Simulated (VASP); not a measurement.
# Ti9S in VASP: further runs, part 2 of 2

VASP 6.6.1.

### Step 3. Single point, PBE

INCAR

```
PREC = Accurate
ENCUT = 520
EDIFF = 1E-6
ISMEAR = 0
SIGMA = 0.1
LREAL = False
LASPH = True
NELM = 100
ALGO = Normal
ISIF = 2
LWAVE = False
LCHARG = False
LDIPOL = True
IDIPOL = 3
DIPOL = 0.5 0.5 0.332
GGA = PE
NBANDS = 68
```

KPOINTS

```
Automatic mesh
0
Gamma
  9 4 1
```

POSCAR

```
Ti9S
1.0
    2.8319727881      0.0000000000      0.0000000000
    0.0000000000      7.9316622551      0.0000000000
    0.0000000000      0.0000000000     19.9268841162
Ti S
9 1
Direct
    0.0000000000      0.5000000000      0.2007338416
    0.5000000000      0.1666666667      0.2007338416
    0.5000000000      0.8333333333      0.2007338416
    0.0000000000      0.0000000000      0.3122110455
    0.5000000000      0.6684928875      0.3108725352
    0.5000000000      0.3315071125      0.3108725352
    0.0000000000      0.5000000000      0.4177589340
    0.5000000000      0.1666364294      0.4228902054
    0.5000000000      0.8333635706      0.4228902054
    0.6666666667      0.9999697627      0.5173059413
```

Potentials or basis: VASP PAW PBE potentials, release 64 (Ti_sv, S).

Launch:

```console
$ cat potpaw_PBE.64/Ti_sv/POTCAR potpaw_PBE.64/S/POTCAR > POTCAR
$ mpirun -np 1 vasp_std > vasp.out
```

OUTCAR:

```text
PREC = Accurate
   ENCUT = 520
   EDIFF = 1E-6
   ISMEAR = 0
   LREAL = False
   LASPH = True
   NELM = 100
   ISIF = 2
   GGA = PE

 ion  position               nearest neighbor table
   1  0.000  0.500  0.201-
   2  0.500  0.167  0.201-   6 2.55   3 2.64
   3  0.500  0.833  0.201-   5 2.55   2 2.64
   4  0.000  0.000  0.312-
   5  0.500  0.668  0.311-   3 2.55   9 2.59   6 2.67   7 2.89   7 2.89
   6  0.500  0.332  0.311-   2 2.55   8 2.59   5 2.67   7 2.89   7 2.89
   7  0.000  0.500  0.418-   5 2.89   6 2.89   5 2.89   6 2.89
   8  0.500  0.167  0.423-  10 2.35   6 2.59   9 2.64
   9  0.500  0.833  0.423-  10 2.35   5 2.59   8 2.64
  10  0.667  1.000  0.517-   9 2.35   8 2.35

  LATTYP: Found a simple orthorhombic cell.
 ALAT       =     2.8319727881
 B/A-ratio  =     2.8007551091
 C/A-ratio  =     7.0363967479

  Lattice vectors:

 A1 = (   2.8319727881,   0.0000000000,   0.0000000000)
 A2 = (   0.0000000000,   7.9316622551,   0.0000000000)
 A3 = (   0.0000000000,   0.0000000000,  19.9268841162)

Analysis of symmetry for initial positions (statically):
=====================================================================
 Subroutine PRICEL returns:
 Original cell was already a primitive cell.

 Routine SETGRP: Setting up the symmetry group for a
 simple orthorhombic supercell.

 Subroutine GETGRP returns: Found  1 space group operations
 (whereof  1 operations were pure point group operations)
 out of a pool of  8 trial point group operations.

The static configuration has the point symmetry C_1 .

Analysis of symmetry for dynamics (positions and initial velocities):
=====================================================================
 Subroutine PRICEL returns:
 Original cell was already a primitive cell.

 Routine SETGRP: Setting up the symmetry group for a
 simple orthorhombic supercell.

 Subroutine GETGRP returns: Found  1 space group operations
 (whereof  1 operations were pure point group operations)
 out of a pool of  8 trial point group operations.

[... 146 lines left out ...]
 NGX is ok and might be reduce to    24

 dipolmoment           0.000000      0.000000     -0.028011 electrons x Angstroem

 number of electron     113.9999965 magnetization

 dipolmoment           0.000000      0.000000      0.061972 electrons x Angstroem

 Free energy of the ion-electron system (eV)
  ---------------------------------------------------
  ext. energy  EPLUGINS =         0.00000000
  ---------------------------------------------------
  free energy    TOTEN  =       -71.24842724 eV

  energy without entropy =      -71.18639678  energy(sigma->0) =      -71.21741201

 E-fermi :   0.4453     XC(G=0):  -5.2861

 val. band max:        0.4275938273   @ k =   0.3333   0.2500   0.0000
 cond. band min:       0.4480059038   @ k =   0.0000   0.0000   0.0000
 fundamental gap:      0.0204120764
 Fermi energy:         0.4452963774

 k-point     1 :       0.0000    0.0000    0.0000
  band No.  band energies     occupation
      1     -56.5853      2.00000
      2     -56.5147      2.00000
      3     -56.3093      2.00000
      4     -56.2855      2.00000
      5     -56.2425      2.00000
      6     -56.2273      2.00000
[... 1338 lines left out ...]
     67       1.6854      0.00000
     68       1.7758      0.00000

------------------------ aborting loop because EDIFF is reached ----------------------------------------

 vacuum level on the upper side and lower side of the slab       (xc-potential included)         0.133        -0.359

  FORCE on cell =-STRESS in cart. coord.  units (eV):
  Direction    XX          YY          ZZ          XY          YZ          ZX
  --------------------------------------------------------------------------------------
  -------------------------------------------------------------------------------------
  Total       -4.0132822      0.4610554      1.4686536      0.0005689      0.0012987      1.3681560
  in kB      -14.3653959      1.6503309      5.2569913      0.0020362      0.0046487      4.8972639
  external PRESSURE =      -2.4860246 kB  Pullay stress =       0.0000000 kB

 VOLUME and BASIS-vectors are now :
 -----------------------------------------------------------------------------
  energy-cutoff  :      520.00
  volume of cell :      447.60
      direct lattice vectors                 reciprocal lattice vectors
     2.831972788  0.000000000  0.000000000     0.353110738  0.000000000  0.000000000
     0.000000000  7.931662255  0.000000000     0.000000000  0.126076977  0.000000000
     0.000000000  0.000000000 19.926884116     0.000000000  0.000000000  0.050183460

 POSITION                                       TOTAL-FORCE (eV/Angst)
 -----------------------------------------------------------------------------------
      0.00000      3.96583      4.00000        -0.003661     -0.000005      0.200934
      1.41599      1.32194      4.00000         0.007809      0.065772     -0.033490
      1.41599      6.60972      4.00000         0.007817     -0.065794     -0.033533
      0.00000      0.00000      6.22139        -0.122964      0.000168     -0.421734
      1.41599      5.30226      6.19472        -0.031419     -0.103615     -0.263742
      1.41599      2.62940      6.19472        -0.031404      0.103569     -0.263716
      0.00000      3.96583      8.32463        -0.098500     -0.000140     -0.086489
      1.41599      1.32170      8.42688        -0.129254      0.319704      0.450259
      1.41599      6.60996      8.42688        -0.129780     -0.320473      0.449485
      1.88798      7.93142     10.30830         0.531359      0.000814      0.002025
 -----------------------------------------------------------------------------------
    total drift:                                0.000014     -0.000083      0.001640

  FREE ENERGIE OF THE ION-ELECTRON SYSTEM (eV)
  ---------------------------------------------------
  free  energy   TOTEN  =       -71.2484272444 eV

  energy  without entropy=      -71.1863967781  energy(sigma->0) =      -71.21741201

 vacuum level on the upper side and lower side of the slab         5.228         4.689
```

OSZICAR:

```text
N       E                     dE             d eps       ncg     rms          rms(c)
DAV:   1     0.145402248891E+04    0.14540E+04   -0.61325E+04  3024   0.169E+03
DAV:   2     0.131975113509E+03   -0.13220E+04   -0.12968E+04  2684   0.540E+02
DAV:   3    -0.430710499294E+02   -0.17505E+03   -0.16974E+03  4300   0.172E+02
[... 27 lines left out ...]
DAV:  31    -0.712484114651E+02   -0.16104E-04   -0.77751E-07  1736   0.477E-03    0.238E-03
DAV:  32    -0.712484218977E+02   -0.10433E-04   -0.54391E-07  1648   0.256E-03    0.230E-03
DAV:  33    -0.712484254147E+02   -0.35170E-05   -0.33362E-07  1568   0.352E-03    0.106E-03
DAV:  34    -0.712484264740E+02   -0.10593E-05   -0.17659E-07  1520   0.178E-03    0.676E-04
DAV:  35    -0.712484272444E+02   -0.77034E-06   -0.14638E-07  1528   0.148E-03
   1 F= -.71248427E+02 E0= -.71217412E+02  d E =-.620305E-01
```

stdout:

```text
POSCAR found type information on POSCAR TiS
 POSCAR found :  2 types and      10 ions
 scaLAPACK will be used
 LDA part: xc-table for (Slater+PW92), standard interpolation
 POSCAR, INCAR and KPOINTS ok, starting setup
 FFT: planning ... GRIDC
 FFT: planning ... GRID_SOFT
 FFT: planning ... GRID
 WAVECAR not read
 entering main loop
```

It took 16 min on 1 thread of AMD EPYC 9R45 (Zen 5), shared host; peak memory 0.69 GiB.

What came out:

```yaml
Free_energy: -71.2484 eV
Largest_force: 0.567 eV/Å
Band_gap_on_the_k_mesh: zero (bands 57 and 58 overlap by 0.26 eV)
```

Forces on the atoms (eV/Å):
```
Ti  -0.004  0.000  0.201
Ti   0.008  0.066 -0.033
Ti   0.008 -0.066 -0.034
Ti  -0.123  0.000 -0.422
Ti  -0.031 -0.104 -0.264
Ti  -0.031  0.104 -0.264
Ti  -0.099  0.000 -0.086
Ti  -0.129  0.320  0.450
Ti  -0.130 -0.320  0.449
S    0.531  0.001  0.002
```

The gap in the log of VASP goes by the Fermi energy; the results here count the filled bands.